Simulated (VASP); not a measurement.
# Ti (P6_3/mmc) in VASP: a series of runs

The runs below take Ti through relaxation of cell and atoms, single point, with LDA.

All numbers are computed with VASP 6.6.1; they aren't measurements. Logs are shortened: lines on timing, memory, paths and dates and some standing lists are left out, and cuts for length are marked.

## 1. The cell of the first run

Symmetry: P6_3/mmc, No. 194, hexagonal system. Conventional cell: a = 2.936 Å, b = 2.936 Å, c = 4.641 Å, α = 90.00°, β = 90.00°, γ = 120.00°. Within 3.8 Å of Ti (site symmetry -6m2) lie 12 Ti at 2.87 to 2.94 Å.

## 2. Relaxation of cell and atoms, LDA

INCAR reads:

```
SYSTEM = Ti
  PREC = Accurate
  ENCUT = 600
  EDIFF = 1E-7
  ISMEAR = 0
  SIGMA = 0.1
  LREAL = .FALSE.
  LASPH = .TRUE.
  NELM = 60
  ALGO = Normal
  ISIF = 3
  LWAVE = .FALSE.
  LCHARG = .FALSE.
  IBRION = 2
  NSW = 100
  EDIFFG = -0.05
```

KPOINTS reads:

```
Automatic mesh
0
G
  9 9 4
  0 0 0
```

POSCAR reads:

```
Ti
1.0
    2.9357319200      0.0000000000      0.0000000000
   -1.4678659600      2.5424184200      0.0000000000
    0.0000000000      0.0000000000      4.6408561500
Ti
2
Direct
    0.3333333300      0.6666666700      0.2500000000
    0.6666666700      0.3333333300      0.7500000000
```

Potentials or basis: VASP PAW LDA potentials, release 64 (Ti_sv).

Command:

```bash
$ cat potpaw_LDA.64/Ti_sv/POTCAR > POTCAR
$ mpirun -np 1 vasp_std > vasp.out
```

OUTCAR:

```text
SYSTEM = Ti
   PREC = Accurate
   ENCUT = 600
   EDIFF = 1E-7
   ISMEAR = 0
   LREAL = .FALSE.
   LASPH = .TRUE.
   NELM = 60
   ISIF = 3
   IBRION = 2
   NSW = 100
   EDIFFG = -0.05

 ion  position               nearest neighbor table
   1  0.333  0.667  0.250-   2 2.87   2 2.87   2 2.87   2 2.87   2 2.87   2 2.87
   2  0.667  0.333  0.750-   1 2.87   1 2.87   1 2.87   1 2.87   1 2.87   1 2.87

  LATTYP: Found a hexagonal cell.
 ALAT       =     2.9357319200
 C/A-ratio  =     1.5808174167

  Lattice vectors:

 A1 = (   2.9357319200,   0.0000000000,   0.0000000000)
 A2 = (  -1.4678659600,   2.5424184200,   0.0000000000)
 A3 = (   0.0000000000,   0.0000000000,   4.6408561500)

Analysis of symmetry for initial positions (statically):
=====================================================================
 Subroutine PRICEL returns:
 Original cell was already a primitive cell.

 Routine SETGRP: Setting up the symmetry group for a
 hexagonal supercell.

 Subroutine GETGRP returns: Found 24 space group operations
 (whereof 12 operations were pure point group operations)
 out of a pool of 24 trial point group operations.

The static configuration has the point symmetry D_3d.
 The point group associated with its full space group is D_6h.

Analysis of symmetry for dynamics (positions and initial velocities):
=====================================================================
 Subroutine PRICEL returns:
 Original cell was already a primitive cell.

 Routine SETGRP: Setting up the symmetry group for a
 hexagonal supercell.

 Subroutine GETGRP returns: Found 24 space group operations
 (whereof 12 operations were pure point group operations)
 out of a pool of 24 trial point group operations.

The dynamic configuration has the point symmetry D_3d.
 The point group associated with its full space group is D_6h.

 Subroutine INISYM returns: Found 24 space group operations
 (whereof 12 operations are pure point group operations),
 and found     1 'primitive' translations

----------------------------------------------------------------------------------------

                                     Primitive cell

  volume of cell :      34.6387

  direct lattice vectors                    reciprocal lattice vectors
[... 91 lines left out ...]
   IBRION =      2    ionic relax: 0-MD 1-quasi-New 2-CG
   NFREE  =      1    steps in history (QN), initial steepest desc. (CG)
   ISIF   =      3    stress and relaxation
   ISYM   =      2    0-nonsym 1-usesym 2-fastsym
   POTIM  = 0.5000    time-step for ionic-motion
   TEBEG  =    0.0;   TEEND  =   0.0 temperature during run
   PSTRESS=    0.0 pullay stress
   NELECT =      24.0000    total number of electrons
   NUPDOWN=      -1.0000    fix difference up-down
   EMIN   =  10.00;   EMAX   =-10.00  energy-range for DOS
   EFERMI =   0.00;   METHOD = LEGACY
   ISMEAR =     0;   SIGMA  =   0.10  broadening in eV -4-tet -1-fermi 0-gaus
   EFERMI_NEDOS =   21; number of points for ismear=-14 and -15
   IALGO  =     38    algorithm
   IMIX   =      4    mixing-type and parameters
     AMIX     =   0.40;   BMIX     =  1.00
     AMIX_MAG =   1.60;   BMIX_MAG =  1.00
  volume/ion in A,a.u.               =      17.32       116.88
  Fermi-wavevector in a.u.,A,eV,Ry     =   1.448632  2.737518 28.552297  2.098535
  Thomas-Fermi vector in A             =   2.566451
   LORBIT       =      0    0 simple, 1 ext, 2 COOP (PROOUT), +10 PAW based schemes
   GGA     = CA    functional components
   LHFCALC =     F    Hartree Fock is set to
   AEXX    =    0.0000 exact exchange contribution
   IVDW    =     0    specifies the selected vdW correction
   LEPSILON=     F    determine dielectric tensor
   LRPA    =     F    only Hartree local field effects (RPA)
 conjugate gradient relaxation of ions
 non-spin polarized calculation
 Gauss-broadening in eV      SIGMA  =   0.10
  energy-cutoff  :      600.00
  volume of cell :       34.64
 maximum number of plane-waves:      1182
 NGX is ok and might be reduce to    24

--------------------------------------- Ionic step        1  -------------------------------------------

 number of electron      23.9999993 magnetization

 Free energy of the ion-electron system (eV)
  ---------------------------------------------------
  ext. energy  EPLUGINS =         0.00000000
  ---------------------------------------------------
  free energy    TOTEN  =       -17.04736065 eV

  energy without entropy =      -17.03845745  energy(sigma->0) =      -17.04290905

------------------------ aborting loop because EDIFF is reached ----------------------------------------

  FORCE on cell =-STRESS in cart. coord.  units (eV):
  Direction    XX          YY          ZZ          XY          YZ          ZX
  --------------------------------------------------------------------------------------
  -------------------------------------------------------------------------------------
  Total       -1.7373206     -1.7373206     -1.9005587      0.0000000     -0.0000000      0.0000000
  in kB      -80.3579823    -80.3579822    -87.9083925      0.0000000     -0.0000000      0.0000000
  external PRESSURE =     -82.8747857 kB  Pullay stress =       0.0000000 kB
[... 59 lines left out ...]
--------------------------------------- Ionic step        3  -------------------------------------------

 number of electron      24.0000008 magnetization

 Free energy of the ion-electron system (eV)
  ---------------------------------------------------
  ext. energy  EPLUGINS =         0.00000000
  ---------------------------------------------------
  free energy    TOTEN  =       -17.11558275 eV

  energy without entropy =      -17.10694244  energy(sigma->0) =      -17.11126260

 E-fermi :   8.8933     XC(G=0): -12.1575

 val. band max:        8.8868276938   @ k =   0.2222   0.2222   0.5000
 cond. band min:       8.9665609065   @ k =   0.3333   0.3333   0.2500
 fundamental gap:      0.0797332127
 Fermi energy:         8.8933188051

 k-point     1 :       0.0000    0.0000    0.0000
  band No.  band energies     occupation
      1     -47.1295      2.00000
      2     -46.9300      2.00000
      3     -24.2073      2.00000
      4     -23.3751      2.00000
      5     -23.3751      2.00000
      6     -23.2660      2.00000
[... 433 lines left out ...]
      3     -23.8896      2.00000
      4     -23.8896      2.00000
      5     -23.8374      2.00000
      6     -23.6183      2.00000
[... 8 lines left out ...]
     15      10.4903      0.00000
     16      11.6901      0.00000

 [... further k-points ...]
[... 5 lines left out ...]
  --------------------------------------------------------------------------------------
  -------------------------------------------------------------------------------------
  Total       -0.0081455     -0.0081455     -0.0246362      0.0000000      0.0000000     -0.0000000
  in kB       -0.4056655     -0.4056655     -1.2269430      0.0000000      0.0000000     -0.0000000
  external PRESSURE =      -0.6794247 kB  Pullay stress =       0.0000000 kB
[... 17 lines left out ...]
  FREE ENERGIE OF THE ION-ELECTRON SYSTEM (eV)
  ---------------------------------------------------
  free  energy   TOTEN  =       -17.1155827535 eV

  energy  without entropy=      -17.1069424386  energy(sigma->0) =      -17.11126260

 reached required accuracy - stopping structural energy minimisation
```

CONTCAR:

```text
Ti
   1.00000000000000
     2.8664525356564625    0.0000000000000000    0.0000000000000000
    -1.4332262678282313    2.4824207133005429    0.0000000000000000
    -0.0000000000000000   -0.0000000000000000    4.5210478111413028
  Ti
     2
Direct
     0.3333333300000021    0.6666666699999979    0.2500000000000000
     0.6666666699999979    0.3333333300000021    0.7500000000000000

  0.00000000E+00  0.00000000E+00  0.00000000E+00
  0.00000000E+00  0.00000000E+00  0.00000000E+00
```

It took 29 s on 1 thread of AMD EPYC 9R45 (Zen 5), shared host; peak memory 0.13 GiB.

Results:

| Property | Result |
| --- | --- |
| Free energy | -17.1156 eV |
| Relaxed volume | 16.09 Å³/atom |
| Relaxed cell | a = 2.866 Å, b = 2.866 Å, c = 4.521 Å, α = 90.00°, β = 90.00°, γ = 120.00° |
| Space group after relaxing (to 0.1 Å) | P6_3/mmc (No. 194) |
| Energy gained by relaxing | 34.1 meV/atom |
| Ionic steps | 3 |
| Pressure after relaxing | -0.1 GPa |
| Band gap on the k mesh | zero (bands 12 and 13 overlap by 0.92 eV) |

Step by step:
| step | energy change (eV) | largest force (eV/Å) | pressure (GPa) | volume (Å³) |
| --- | --- | --- | --- | --- |
| 1 | 0.0000 | 0.0000 | -8.29 | 34.64 |
| 2 | -0.0237 | 0.0000 | 8.15 | 30.34 |
| 3 | -0.0682 | 0.0000 | -0.07 | 32.17 |

Final structure:
```xyz
2
Lattice="2.8665 0.0000 0.0000 -1.4332 2.4824 0.0000 0.0000 0.0000 4.5210" Properties=species:S:1:pos:R:3 pbc="T T T"
Ti    0.0000    1.6549    1.1303
Ti    1.4332    0.8275    3.3908
```

## 3. Single point, LDA

This run uses another cell than the first one, of 16.10 Å³/atom.

INCAR reads:

```
ALGO     = Normal         # electronic algorithm
EDIFF    = 1E-7           # SCF threshold, eV
ENCUT    = 520            # plane-wave cutoff, eV
GGA      = CA             # functional
ISIF     = 2              # what is computed and relaxed
ISMEAR   = 0              # smearing method
LASPH    = T              # aspherical terms in the spheres
LCHARG   = F              # write CHGCAR
LREAL    = F              # projectors in reciprocal space
LWAVE    = F              # write WAVECAR
NBANDS   = 19             # bands
NELM     = 100            # most SCF steps
PREC     = Accurate       # precision mode
SIGMA    = 0.1            # smearing width, eV
```

KPOINTS reads:

```
k-points
0
Gamma
  15 15 8
```

POSCAR reads:

```
Ti
1.0
    2.8657445758      0.0000000000      0.0000000000
   -1.4328722879      2.4818076034      0.0000000000
    0.0000000000      0.0000000000      4.5277281816
Ti
2
Direct
    0.3333333333      0.6666666667      0.2500000000
    0.6666666667      0.3333333333      0.7500000000
```

Potentials or basis: VASP PAW LDA potentials, release 64 (Ti_sv).

Command:

```bash
$ cat potpaw_LDA.64/Ti_sv/POTCAR > POTCAR
$ mpirun -np 1 vasp_std > vasp.out
```

Wall time 39 s (1 thread of AMD EPYC 9R45 (Zen 5), shared host); peak memory 0.16 GiB.

Results (log left out):

* Free energy: -17.1047 eV
* Pressure: -0.2 GPa
* Band gap on the k mesh: zero (bands 12 and 13 overlap by 1.08 eV)

Levels at points of the mesh, in eV from the Fermi level:
```
           k point  band 10  band 11  band 12  band 13  band 14  band 15
(0.00, 0.00, 0.00)    -2.88     0.77     0.77     0.92     1.12     1.33
(0.00, 0.00, 0.50)    -4.34     0.08     0.08     0.66     0.66     0.66
```

## 4. Single point, LDA

This run uses another cell than the first one, of 16.15 Å³/atom.

INCAR reads:

```
ALGO = Normal
EDIFF = 1E-7
ENCUT = 520
ISIF = 2
ISMEAR = -1
LASPH = T
LCHARG = T
LELF = T
LREAL = F
LVHAR = T
LWAVE = F
NBANDS = 19
NELM = 100
PREC = Accurate
SIGMA = 0.15
```

KPOINTS reads:

```
k-points
0
Gamma
  18 18 8
```

POSCAR reads:

```
Ti
1.0
    2.8646898959      0.0000000000      0.0000000000
   -1.4323449480      2.4808942238      0.0000000000
    0.0000000000      0.0000000000      4.5460460983
Ti
2
Direct
    0.3333333333      0.6666666667      0.2500000000
    0.6666666667      0.3333333333      0.7500000000
```

Potentials or basis: VASP PAW LDA potentials, release 64 (Ti_sv).

Command:

```bash
$ cat potpaw_LDA.64/Ti_sv/POTCAR > POTCAR
$ mpirun -np 1 vasp_std > vasp.out
```

OUTCAR:

```text
EDIFF = 1E-7
   ENCUT = 520
   ISIF = 2
   ISMEAR = -1
   LASPH = T
   LREAL = F
   NELM = 100
   PREC = Accurate

 ion  position               nearest neighbor table
   1  0.333  0.667  0.250-   2 2.81   2 2.81   2 2.81   2 2.81   2 2.81   2 2.81
   2  0.667  0.333  0.750-   1 2.81   1 2.81   1 2.81   1 2.81   1 2.81   1 2.81

  LATTYP: Found a hexagonal cell.
 ALAT       =     2.8646898959
 C/A-ratio  =     1.5869243316

  Lattice vectors:

 A1 = (   2.8646898959,   0.0000000000,   0.0000000000)
 A2 = (  -1.4323449480,   2.4808942238,   0.0000000000)
 A3 = (   0.0000000000,   0.0000000000,   4.5460460983)

Analysis of symmetry for initial positions (statically):
=====================================================================
 Subroutine PRICEL returns:
 Original cell was already a primitive cell.

 Routine SETGRP: Setting up the symmetry group for a
 hexagonal supercell.

 Subroutine GETGRP returns: Found 24 space group operations
 (whereof 12 operations were pure point group operations)
 out of a pool of 24 trial point group operations.

The static configuration has the point symmetry D_3d.
 The point group associated with its full space group is D_6h.

Analysis of symmetry for dynamics (positions and initial velocities):
=====================================================================
 Subroutine PRICEL returns:
 Original cell was already a primitive cell.

 Routine SETGRP: Setting up the symmetry group for a
 hexagonal supercell.

 Subroutine GETGRP returns: Found 24 space group operations
 (whereof 12 operations were pure point group operations)
 out of a pool of 24 trial point group operations.

The dynamic configuration has the point symmetry D_3d.
 The point group associated with its full space group is D_6h.

 Subroutine INISYM returns: Found 24 space group operations
[... 105 lines left out ...]
   POTIM  = 0.5000    time-step for ionic-motion
   TEBEG  =    0.0;   TEEND  =   0.0 temperature during run
   PSTRESS=    0.0 pullay stress
   NELECT =      24.0000    total number of electrons
   NUPDOWN=      -1.0000    fix difference up-down
   EMIN   =  10.00;   EMAX   =-10.00  energy-range for DOS
   EFERMI =   0.00;   METHOD = LEGACY
   ISMEAR =    -1;   SIGMA  =   0.15  broadening in eV -4-tet -1-fermi 0-gaus
   EFERMI_NEDOS =   21; number of points for ismear=-14 and -15
   IALGO  =     38    algorithm
   IMIX   =      4    mixing-type and parameters
     AMIX     =   0.40;   BMIX     =  1.00
     AMIX_MAG =   1.60;   BMIX_MAG =  1.00
  volume/ion in A,a.u.               =      16.15       109.01
  Fermi-wavevector in a.u.,A,eV,Ry     =   1.482650  2.801802 29.909026  2.198251
  Thomas-Fermi vector in A             =   2.596410
   LORBIT       =      0    0 simple, 1 ext, 2 COOP (PROOUT), +10 PAW based schemes
   GGA     = CA    functional components
   LHFCALC =     F    Hartree Fock is set to
   AEXX    =    0.0000 exact exchange contribution
   IVDW    =     0    specifies the selected vdW correction
   LEPSILON=     F    determine dielectric tensor
   LRPA    =     F    only Hartree local field effects (RPA)
 non-spin polarized calculation
  energy-cutoff  :      520.00
  volume of cell :       32.31
 maximum number of plane-waves:       893
 NGX is ok and might be reduce to    24

 number of electron      24.0000004 magnetization

 Free energy of the ion-electron system (eV)
  ---------------------------------------------------
  ext. energy  EPLUGINS =         0.00000000
  ---------------------------------------------------
  free energy    TOTEN  =       -17.18308769 eV

  energy without entropy =      -17.00325588  energy(sigma->0) =      -17.09317179

 E-fermi :   8.8320     XC(G=0): -12.1344

 val. band max:        8.8118738467   @ k =   0.2778   0.2222   0.5000
 cond. band min:       8.8375784308   @ k =   0.1667   0.0000   0.1250
 fundamental gap:      0.0257045841
 Fermi energy:         8.8320433846

 k-point     1 :       0.0000    0.0000    0.0000
  band No.  band energies     occupation
      1     -47.1560      2.00000
      2     -46.9639      2.00000
      3     -24.2137      2.00000
      4     -23.4075      2.00000
      5     -23.4075      2.00000
      6     -23.2937      2.00000
[... 505 lines left out ...]
      6     -23.6252      2.00000
[... 11 lines left out ...]
     18      12.6769      0.00000
     19      13.5461      0.00000

 [... further k-points ...]
[... 5 lines left out ...]
  --------------------------------------------------------------------------------------
  -------------------------------------------------------------------------------------
  Total       -0.0361723     -0.0361723     -0.0309329      0.0000000     -0.0000000      0.0000000
  in kB       -1.7937712     -1.7937712     -1.5339529      0.0000000     -0.0000000      0.0000000
  external PRESSURE =      -1.7071651 kB  Pullay stress =       0.0000000 kB

 VOLUME and BASIS-vectors are now :
 -----------------------------------------------------------------------------
  energy-cutoff  :      520.00
  volume of cell :       32.31
      direct lattice vectors                 reciprocal lattice vectors
     2.864689896  0.000000000  0.000000000     0.349077923  0.201540233  0.000000000
    -1.432344948  2.480894224  0.000000000     0.000000000  0.403080466  0.000000000
     0.000000000  0.000000000  4.546046098     0.000000000  0.000000000  0.219971373

 POSITION                                       TOTAL-FORCE (eV/Angst)
 -----------------------------------------------------------------------------------
     -0.00000      1.65393      1.13651         0.000000      0.000000      0.000000
      1.43234      0.82696      3.40953        -0.000000      0.000000      0.000000
 -----------------------------------------------------------------------------------
    total drift:                               -0.000000      0.000000     -0.000000

  FREE ENERGIE OF THE ION-ELECTRON SYSTEM (eV)
  ---------------------------------------------------
  free  energy   TOTEN  =       -17.1830876894 eV

  energy  without entropy=      -17.0032558828  energy(sigma->0) =      -17.09317179
```

stdout:

```text
POSCAR found type information on POSCAR Ti
 POSCAR found :  1 types and       2 ions
 scaLAPACK will be used
 LDA part: xc-table for (Slater(with rela. corr.)+CA(PZ))
 , standard interpolation
 POSCAR, INCAR and KPOINTS ok, starting setup
 FFT: planning ... GRIDC
 FFT: planning ... GRID_SOFT
 FFT: planning ... GRID
 WAVECAR not read
 entering main loop
```

Wall time 56 s (1 thread of AMD EPYC 9R45 (Zen 5), shared host); peak memory 0.17 GiB.

What came out:

* Free energy: -17.1831 eV
* Pressure: -0.2 GPa
* Band gap on the k mesh: zero (bands 12 and 13 overlap by 1.10 eV)

## 5. Summary

```csv
task,cell,k mesh,cutoff (eV),smearing,gap on the mesh (eV),pressure (GPa)
relaxation of cell and atoms,"relaxed from a = 2.936, b = 2.936, c = 4.641 Å, angles 90.0, 90.0, 120.0°, 2 atoms",9 × 9 × 4,600,gaussian 0.1 eV,none,-0.1
single point,"a = 2.866, b = 2.866, c = 4.528 Å, angles 90.0, 90.0, 120.0°, 2 atoms",15 × 15 × 8,520,gaussian 0.1 eV,none,-0.2
single point,"a = 2.865, b = 2.865, c = 4.546 Å, angles 90.0, 90.0, 120.0°, 2 atoms",18 × 18 × 8,520,fermi-dirac 0.15 eV,none,-0.2
```

Alike in all rows: level LDA; potentials or basis VASP PAW LDA potentials, release 64 (Ti_sv); no spin polarisation.

Total energies depend on the potentials used, so only differences within one code and one set of settings carry meaning.

The gap in the log of VASP goes by the Fermi energy; the results here count the filled bands.